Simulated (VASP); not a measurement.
# Rb2AlPdC6N6 (Fm-3m) in VASP: single point with PBE

Aim: the single point of Rb2AlPdC6N6 with PBE.

Everything below comes from runs of VASP 6.6.1. Logs are shortened: lines on timing, memory, paths and dates and some standing lists are left out, and cuts for length are marked.

## 1. The cell of the first run

It takes space group Fm-3m (No. 225, cubic). Conventional cell: a = 10.141 Å, b = 10.141 Å, c = 10.141 Å, α = 90.00°, β = 90.00°, γ = 90.00°. Rb (site symmetry -43m) has 12 N at 3.63 Å and 12 C at 3.63 Å and 4 Al at 4.39 Å and 4 Pd at 4.39 Å within 4.8 Å. Within 2.6 Å of Al (site symmetry m-3m) lie 6 N at 1.96 Å. Pd (site symmetry m-3m) has 6 C at 1.94 Å within 2.6 Å. C (site symmetry 4mm) has 1 N at 1.17 Å within 1.6 Å. Within 1.6 Å of N (site symmetry 4mm) lie 1 C at 1.17 Å.

## 2. Single point, PBE

INCAR

```
SYSTEM = Rb2AlPdC6N6
  PREC = Accurate
  ENCUT = 600
  EDIFF = 1E-6
  ISMEAR = 0
  SIGMA = 0.1
  LREAL = .False.
  LASPH = .True.
  NELM = 120
  ALGO = Normal
  ISIF = 2
  LWAVE = .False.
  LCHARG = .False.
  GGA = PE
  NBANDS = 56
  GGA_COMPAT = .False.
```

KPOINTS

```
regular mesh
0
Gamma
  4 4 4
  0 0 0
```

POSCAR

```
Rb2AlPdC6N6
1.0
    0.0000000000      5.0705000000      5.0705000000
    5.0705000000      0.0000000000      5.0705000000
    5.0705000000      5.0705000000      0.0000000000
Rb Al Pd C N
2 1 1 6 6
Direct
    0.2500000000      0.2500000000      0.2500000000
    0.7500000000      0.7500000000      0.7500000000
    0.5000000000      0.5000000000      0.5000000000
    0.0000000000      0.0000000000      0.0000000000
    0.8088945900      0.1911054100      0.1911054100
    0.1911054100      0.8088945900      0.1911054100
    0.1911054100      0.1911054100      0.8088945900
    0.1911054100      0.8088945900      0.8088945900
    0.8088945900      0.1911054100      0.8088945900
    0.8088945900      0.8088945900      0.1911054100
    0.6935213500      0.3064786500      0.3064786500
    0.3064786500      0.6935213500      0.3064786500
    0.3064786500      0.3064786500      0.6935213500
    0.3064786500      0.6935213500      0.6935213500
    0.6935213500      0.3064786500      0.6935213500
    0.6935213500      0.6935213500      0.3064786500
```

Potentials or basis: VASP PAW PBE potentials, release 64 (Rb_sv, Al, Pd, C, N).

Command:

```console
$ cat potpaw_PBE.64/Rb_sv/POTCAR potpaw_PBE.64/Al/POTCAR potpaw_PBE.64/Pd/POTCAR potpaw_PBE.64/C/POTCAR potpaw_PBE.64/N/POTCAR > POTCAR
$ mpirun -np 1 vasp_std > vasp.out
```

OUTCAR:

```text
SYSTEM = Rb2AlPdC6N6
   PREC = Accurate
   ENCUT = 600
   EDIFF = 1E-6
   ISMEAR = 0
   LREAL = .False.
   LASPH = .True.
   NELM = 120
   ISIF = 2
   GGA = PE

 ion  position               nearest neighbor table
   1  0.250  0.250  0.250-  11 3.63  12 3.63  13 3.63  13 3.63  14 3.63  15 3.63  12 3.63  14 3.63
                            16 3.63  11 3.63  15 3.63  16 3.63   5 3.63   9 3.63  10 3.63   6 3.63
   2  0.750  0.750  0.750-  12 3.63  13 3.63  14 3.63  11 3.63  13 3.63  15 3.63  11 3.63  12 3.63
                            16 3.63  14 3.63  15 3.63  16 3.63   8 3.63   9 3.63  10 3.63   5 3.63
   3  0.500  0.500  0.500-  11 1.96  12 1.96  13 1.96  14 1.96  15 1.96  16 1.96   1 4.39   2 4.39
                             1 4.39   1 4.39   1 4.39   2 4.39   2 4.39   2 4.39
   4  0.000  0.000  0.000-   5 1.94   6 1.94   7 1.94   8 1.94   9 1.94  10 1.94   1 4.39   2 4.39
                             2 4.39   2 4.39   2 4.39   1 4.39   1 4.39   1 4.39
   5  0.809  0.191  0.191-  11 1.17   4 1.94   1 3.63   2 3.63   2 3.63   1 3.63
   6  0.191  0.809  0.191-  12 1.17   4 1.94   1 3.63   2 3.63   2 3.63   1 3.63
   7  0.191  0.191  0.809-  13 1.17   4 1.94   1 3.63   2 3.63   2 3.63   1 3.63
   8  0.191  0.809  0.809-  14 1.17   4 1.94   2 3.63   2 3.63   1 3.63   1 3.63
   9  0.809  0.191  0.809-  15 1.17   4 1.94   2 3.63   2 3.63   1 3.63   1 3.63
  10  0.809  0.809  0.191-  16 1.17   4 1.94   2 3.63   2 3.63   1 3.63   1 3.63
  11  0.694  0.306  0.306-   5 1.17   3 1.96   1 3.63   1 3.63   2 3.63   2 3.63
  12  0.306  0.694  0.306-   6 1.17   3 1.96   1 3.63   1 3.63   2 3.63   2 3.63
  13  0.306  0.306  0.694-   7 1.17   3 1.96   1 3.63   1 3.63   2 3.63   2 3.63
  14  0.306  0.694  0.694-   8 1.17   3 1.96   2 3.63   1 3.63   1 3.63   2 3.63
  15  0.694  0.306  0.694-   9 1.17   3 1.96   2 3.63   1 3.63   1 3.63   2 3.63
  16  0.694  0.694  0.306-  10 1.17   3 1.96   2 3.63   1 3.63   1 3.63   2 3.63

  LATTYP: Found a face centered cubic cell.
 ALAT       =    10.1410000000

  Lattice vectors:

 A1 = (   0.0000000000,   5.0705000000,   5.0705000000)
 A2 = (   5.0705000000,   0.0000000000,   5.0705000000)
 A3 = (   5.0705000000,   5.0705000000,   0.0000000000)

Analysis of symmetry for initial positions (statically):
=====================================================================
 Subroutine PRICEL returns:
 Original cell was already a primitive cell.

 Routine SETGRP: Setting up the symmetry group for a
 face centered cubic supercell.

 Subroutine GETGRP returns: Found 48 space group operations
 (whereof 48 operations were pure point group operations)
 out of a pool of 48 trial point group operations.

The static configuration has the point symmetry O_h .

Analysis of symmetry for dynamics (positions and initial velocities):
=====================================================================
 Subroutine PRICEL returns:
 Original cell was already a primitive cell.

 Routine SETGRP: Setting up the symmetry group for a
 face centered cubic supercell.

 Subroutine GETGRP returns: Found 48 space group operations
 (whereof 48 operations were pure point group operations)
 out of a pool of 48 trial point group operations.

The dynamic configuration has the point symmetry O_h .

 Subroutine INISYM returns: Found 48 space group operations
 (whereof 48 operations are pure point group operations),
 and found     1 'primitive' translations

----------------------------------------------------------------------------------------

                                     Primitive cell

  volume of cell :     260.7248

  direct lattice vectors                    reciprocal lattice vectors
     0.000000000  5.070500000  5.070500000    -0.098609605  0.098609605  0.098609605
     5.070500000  0.000000000  5.070500000     0.098609605 -0.098609605  0.098609605
     5.070500000  5.070500000  0.000000000     0.098609605  0.098609605 -0.098609605

  length of vectors
     7.170769868  7.170769868  7.170769868     0.170796845  0.170796845  0.170796845

  position of ions in fractional coordinates (direct lattice)
     0.250000000  0.250000000  0.250000000
     0.750000000  0.750000000  0.750000000
     0.500000000  0.500000000  0.500000000
     0.000000000  0.000000000  0.000000000
     0.808894590  0.191105410  0.191105410
     0.191105410  0.808894590  0.191105410
[... 8 lines left out ...]
     0.693521350  0.306478650  0.693521350
     0.693521350  0.693521350  0.306478650

  ion indices of the primitive-cell ions
   primitive index   ion index
                 1           1
                 2           2
                 3           3
                 4           4
                 5           5
                 6           6
[... 8 lines left out ...]
                15          15
                16          16

----------------------------------------------------------------------------------------

 KPOINTS: regular mesh

Automatic generation of k-mesh.
 Grid dimensions read from file:
 generate k-points for:    4    4    4

 Generating k-lattice:

  Cartesian coordinates                     Fractional coordinates (reciprocal lattice)
    -0.024652401  0.024652401  0.024652401     0.250000000  0.000000000  0.000000000
     0.024652401 -0.024652401  0.024652401     0.000000000  0.250000000  0.000000000
     0.024652401  0.024652401 -0.024652401     0.000000000  0.000000000  0.250000000

  Length of vectors
     0.042699211  0.042699211  0.042699211

  Shift w.r.t. Gamma in fractional coordinates (k-lattice)
     0.000000000  0.000000000  0.000000000

 Subroutine IBZKPT returns following result:
 ===========================================

 Found      8 irreducible k-points:

 Following reciprocal coordinates:
            Coordinates               Weight
  0.000000  0.000000  0.000000      1.000000
  0.250000  0.000000  0.000000      8.000000
  0.500000  0.000000  0.000000      4.000000
  0.250000  0.250000  0.000000      6.000000
  0.500000  0.250000  0.000000     24.000000
 -0.250000  0.250000  0.000000     12.000000
  0.500000  0.500000  0.000000      3.000000
 -0.250000  0.500000  0.250000      6.000000
   k-points           NKPTS =      8   k-points in BZ     NKDIM =      8   number of bands    NBANDS=     56
   number of dos      NEDOS =    301   number of ions     NIONS =     16
   total plane-waves  NPLWV = 216000
   dimension x,y,z NGX =    60 NGY =   60 NGZ =   60
   dimension x,y,z NGXF=   120 NGYF=  120 NGZF=  120
   ions per type =               2   1   1   6   6
   NGX,Y,Z   is equivalent  to a cutoff of  13.91, 13.91, 13.91 a.u.
   NGXF,Y,Z  is equivalent  to a cutoff of  27.82, 27.82, 27.82 a.u.
 SYSTEM =  Rb2AlPdC6N6
   PREC   = accura    normal or accurate (medium, high low for compatibility)
   ISTART =      0    job   : 0-new  1-cont  2-samecut
   ICHARG =      2    charge: 1-file 2-atom 10-const
   ISPIN  =      1    spin polarized calculation?
   LNONCOLLINEAR =      F non collinear calculations
   LSORBIT =      F    spin-orbit coupling
   LASPH  =      T    aspherical Exc in radial PAW
   ENCUT  =  600.0 eV  44.10 Ry    6.64 a.u.  14.32 14.32 14.32*2*pi/ulx,y,z
   NELM   =    120;   NELMIN=  2; NELMDL= -5     # of ELM steps
   EDIFF  = 0.1E-05   stopping-criterion for ELM
   LREAL  =      F    real-space projection
   EDIFFG = 0.1E-04   stopping-criterion for IOM
   NSW    =      0    number of steps for IOM
   IBRION =     -1    ionic relax: 0-MD 1-quasi-New 2-CG
   NFREE  =      0    steps in history (QN), initial steepest desc. (CG)
   ISIF   =      2    stress and relaxation
   ISYM   =      2    0-nonsym 1-usesym 2-fastsym
   POTIM  = 0.5000    time-step for ionic-motion
   TEBEG  =    0.0;   TEEND  =   0.0 temperature during run
   PSTRESS=    0.0 pullay stress
   NELECT =      85.0000    total number of electrons
   NUPDOWN=      -1.0000    fix difference up-down
   EMIN   =  10.00;   EMAX   =-10.00  energy-range for DOS
   EFERMI =   0.00;   METHOD = LEGACY
   ISMEAR =     0;   SIGMA  =   0.10  broadening in eV -4-tet -1-fermi 0-gaus
   EFERMI_NEDOS =   21; number of points for ismear=-14 and -15
   IALGO  =     38    algorithm
   IMIX   =      4    mixing-type and parameters
     AMIX     =   0.40;   BMIX     =  1.00
     AMIX_MAG =   1.60;   BMIX_MAG =  1.00
  volume/ion in A,a.u.               =      16.30       109.97
  Fermi-wavevector in a.u.,A,eV,Ry     =   1.126731  2.129213 17.272914  1.269523
  Thomas-Fermi vector in A             =   2.263414
   LORBIT       =      0    0 simple, 1 ext, 2 COOP (PROOUT), +10 PAW based schemes
   GGA     = PE    functional components
   LHFCALC =     F    Hartree Fock is set to
   AEXX    =    0.0000 exact exchange contribution
   IVDW    =     0    specifies the selected vdW correction
   LEPSILON=     F    determine dielectric tensor
   LRPA    =     F    only Hartree local field effects (RPA)
 non-spin polarized calculation
 Gauss-broadening in eV      SIGMA  =   0.10
  energy-cutoff  :      600.00
  volume of cell :      260.72
 maximum number of plane-waves:      8744
 NGX is ok and might be reduce to    60

 number of electron      85.0000002 magnetization

 Free energy of the ion-electron system (eV)
  ---------------------------------------------------
  ext. energy  EPLUGINS =         0.00000000
  ---------------------------------------------------
  free energy    TOTEN  =      -110.71554535 eV

  energy without entropy =     -110.57135324  energy(sigma->0) =     -110.64344930

 E-fermi :   5.0262     XC(G=0):  -8.6077

 val. band max:        5.0238219728   @ k =  -0.2500   0.2500   0.0000
 cond. band min:       5.0278912920   @ k =   0.5000   0.2500   0.0000
 fundamental gap:      0.0040693192
 Fermi energy:         5.0261763799

 k-point     1 :       0.0000    0.0000    0.0000
  band No.  band energies     occupation
      1     -24.9181      2.00000
      2     -24.9137      2.00000
      3     -16.5023      2.00000
      4     -16.1316      2.00000
      5     -16.1316      2.00000
      6     -16.1316      2.00000
[... 46 lines left out ...]
     53       6.4722      0.00000
     54       7.4081      0.00000
[... 397 lines left out ...]
     53       6.5019      0.00000
     54       7.1606      0.00000
 [bands above 54 left out]

------------------------ aborting loop because EDIFF is reached ----------------------------------------

  FORCE on cell =-STRESS in cart. coord.  units (eV):
  Direction    XX          YY          ZZ          XY          YZ          ZX
  --------------------------------------------------------------------------------------
  -------------------------------------------------------------------------------------
  Total       20.7145925     20.7145925     20.7145925     -0.0000000     -0.0000000      0.0000000
  in kB      127.2930289    127.2930289    127.2930289     -0.0000000     -0.0000000      0.0000000
  external PRESSURE =     127.2930289 kB  Pullay stress =       0.0000000 kB

 VOLUME and BASIS-vectors are now :
 -----------------------------------------------------------------------------
  energy-cutoff  :      600.00
  volume of cell :      260.72
      direct lattice vectors                 reciprocal lattice vectors
     0.000000000  5.070500000  5.070500000    -0.098609605  0.098609605  0.098609605
     5.070500000  0.000000000  5.070500000     0.098609605 -0.098609605  0.098609605
     5.070500000  5.070500000  0.000000000     0.098609605  0.098609605 -0.098609605

 POSITION                                       TOTAL-FORCE (eV/Angst)
 -----------------------------------------------------------------------------------
      2.53525      2.53525      2.53525         0.000000     -0.000000     -0.000000
      7.60575      7.60575      7.60575         0.000000     -0.000000     -0.000000
      5.07050      5.07050      5.07050         0.000000      0.000000     -0.000000
      0.00000      0.00000      0.00000         0.000000     -0.000000     -0.000000
      1.93800      5.07050      5.07050         1.603626      0.000000     -0.000000
      5.07050      1.93800      5.07050         0.000000      1.603626     -0.000000
[... 8 lines left out ...]
      5.07050      7.03300      5.07050         0.000000     -2.379357     -0.000000
      5.07050      5.07050      7.03300         0.000000      0.000000     -2.379357
 -----------------------------------------------------------------------------------
    total drift:                                0.000000      0.000000      0.000000

  FREE ENERGIE OF THE ION-ELECTRON SYSTEM (eV)
  ---------------------------------------------------
  free  energy   TOTEN  =      -110.7155453550 eV

  energy  without entropy=     -110.5713532441  energy(sigma->0) =     -110.64344930
```

Wall time 5.6 min (1 thread of Intel Xeon 8481C, shared host); peak memory 0.59 GiB.

What came out:

```yaml
Free_energy: -110.7155 eV
Pressure: 12.7 GPa
Largest_force: 2.379 eV/Å
Band_gap_on_the_k_mesh: zero (an odd number of electrons rules out a gap without spin polarisation)
```

Forces in eV/Å, atoms in the order of the input:
```
Rb   0.000  0.000  0.000
Rb   0.000  0.000  0.000
Al   0.000  0.000  0.000
Pd   0.000  0.000  0.000
C    1.604  0.000  0.000
C    0.000  1.604  0.000
C    0.000  0.000  1.604
C   -1.604  0.000  0.000
C    0.000 -1.604  0.000
C    0.000  0.000 -1.604
N    2.379  0.000  0.000
N    0.000  2.379  0.000
N    0.000  0.000  2.379
N   -2.379  0.000  0.000
N    0.000 -2.379  0.000
N    0.000  0.000 -2.379
```

Levels at points of the mesh, in eV from the Fermi level:
| k point | band 39 | band 40 | band 41 | band 42 | band 43 | band 44 | band 45 | band 46 |
| --- | --- | --- | --- | --- | --- | --- | --- | --- |
| (0.00, 0.00, 0.00) | -6.44 | -6.44 | -6.44 | -0.03 | -0.03 | -0.03 | 0.00 | 0.00 |
| (0.50, 0.00, 0.00) | -6.10 | -6.05 | -6.05 | -0.10 | 0.02 | 0.02 | 0.13 | 0.13 |
| (0.50, 0.50, 0.00) | -6.22 | -5.73 | -5.73 | -0.07 | 0.01 | 0.27 | 0.43 | 0.90 |

Caveat: the cell stands under pressure; an odd number of electrons without spin polarisation forces a metal; a magnetic or distorted state may lie lower.
